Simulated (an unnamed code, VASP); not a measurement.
## In7GaP8 in VASP and in the unnamed code

```xyz
16
Lattice="0.0000 5.9598 -5.9598 5.9598 5.9598 0.0000 5.9598 0.0000 -5.9598" Properties=species:S:1:pos:R:3 pbc="T T T"
Ga    2.9799    5.9598   -2.9799
In    0.0000    2.9799   -2.9781
In    2.9781    8.9397   -5.9598
In    0.0000    5.9616   -5.9598
In    5.9598    5.9579   -5.9598
In    2.9817    2.9799   -5.9598
In    5.9598    8.9397   -8.9415
In    2.9799    5.9598   -8.9397
P     4.4092    4.5305   -4.4092
P     7.4506    7.4489   -4.4690
P     4.4690    7.4489   -7.4506
P     7.4506   10.4305   -7.4506
P     7.5104    4.5305   -7.5104
P    10.3690    7.3891   -7.5104
P     7.5104    7.3891  -10.3690
P    10.4288   10.4305  -10.4288
```

Alike in both runs: functional PBE; k mesh 3 × 3 × 3; occupations gaussian, width 0.02 eV; no spin polarisation.

The unnamed code relaxed the structure, and its values are those at the end. VASP's run is a single point on that final structure, the one shown.

|  | VASP | unnamed code |
| --- | --- | --- |
| version | VASP 6.6.1 | unnamed code |
| potentials or method | VASP PAW PBE potentials, release 64 (Ga_d, In_d, P) | scalar-relativistic, plane waves, PAW |
| plane-wave cutoff (eV) | 520 | 420 |
| valence electrons in the cell | 144 | 144 |

|  | VASP | unnamed code | unnamed code less VASP |
| --- | --- | --- | --- |
| gap on the k mesh at the Fermi level (eV) | 0.29 | 0.29 | +0.005 |
| least direct gap on the mesh (eV) | 0.29 | 0.29 | +0.005 |
| rms of the force components (eV/Å) | 0.004 | 0.003 | -0.0009 |

How long it took:

- unnamed code: 46 s of wall time on 4 threads of an Arm Neoverse N1, started by `dft run input.yaml --threads 4 --pin off --max-ram 8192MiB --backend cpu --events-out ev --progress --plain --runs-dir out`.

Each run was timed once on a host shared with other jobs, which can slow it. The unnamed code's time covers its whole relaxation, of 5 steps. The unnamed code was a development build.
